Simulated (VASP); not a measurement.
DyBe2F2:

```
Dy Be F
1.0
     3.70532    0.00000    0.00000
     0.00000    3.70532    0.00000
     0.00000    0.00000    5.08750
Dy Be F
1 2 2
Direct
  0.00000 0.00000 0.00000
  0.50000 0.50000 0.80279
  0.50000 0.50000 0.19721
  0.50000 0.00000 0.50000
  0.00000 0.50000 0.50000
```

The cell was generated, and may not be a known phase.

* Program: VASP 6.6.1
* Task: relaxation of cell and atoms
* Functional: PBE
* Potentials or basis: VASP PAW PBE potentials, release 64 (Dy_3, Be, F), 4f in core
* Cutoff: 600 eV
* k mesh: 6 × 6 × 4
* Occupations: gaussian, width 0.1 eV
* Spin: no spin polarisation

At the start: pressure -2.5 GPa; volume 13.97 Å³/atom.

Problem. Where does the relaxation end?

Solution. Over 6 steps the energy falls by 196.9 meV/atom and the volume is 13.06 Å³/atom (-6.5 %); space group P4/mmm (No. 123, to 0.1 Å) before and after.

The path:
| step | energy change (eV) | largest force (eV/Å) | pressure (GPa) | volume (Å³) |
| --- | --- | --- | --- | --- |
| 1 | 0.0000 | 1.1472 | -2.52 | 69.85 |
| 2 | -0.7461 | 0.4308 | -1.48 | 67.37 |
| 3 | -0.9684 | 0.3666 | 0.31 | 65.20 |
| 4 | -0.9747 | 0.4006 | 0.91 | 64.69 |
| 5 | -0.9842 | 0.0733 | -0.10 | 65.45 |
| 6 | -0.9846 | 0.0002 | 0.06 | 65.32 |

Final structure:
```cif
data_structure
_symmetry_space_group_name_H-M 'P 1'
_symmetry_Int_Tables_number 1
_cell_length_a 3.8975
_cell_length_b 3.8975
_cell_length_c 4.3000
_cell_angle_alpha 90.000
_cell_angle_beta 90.000
_cell_angle_gamma 90.000
_cell_volume 65.32
loop_
_atom_site_label
_atom_site_type_symbol
_atom_site_fract_x
_atom_site_fract_y
_atom_site_fract_z
_atom_site_occupancy
Dy1 Dy 0.00000 0.00000 0.00000 1
Be1 Be 0.50000 0.50000 0.77642 1
Be2 Be 0.50000 0.50000 0.22358 1
F1 F 0.50000 0.00000 0.50000 1
F2 F 0.00000 0.50000 0.50000 1
```

Caveat: a cell axis changed by over 15 % at a fixed basis, so the end point is rough; an odd number of electrons without spin polarisation forces a metal; a magnetic or distorted state may lie lower; the run has no spin polarisation.

Run time: the PBE cell relaxation behind this (5 atoms in its input) took 1.7 min on one MPI rank of AMD EPYC 9R45 (Zen 5). Launch command: `mpirun -np 1 vasp_std > vasp.out`. The host was shared with other jobs, which can slow a run.
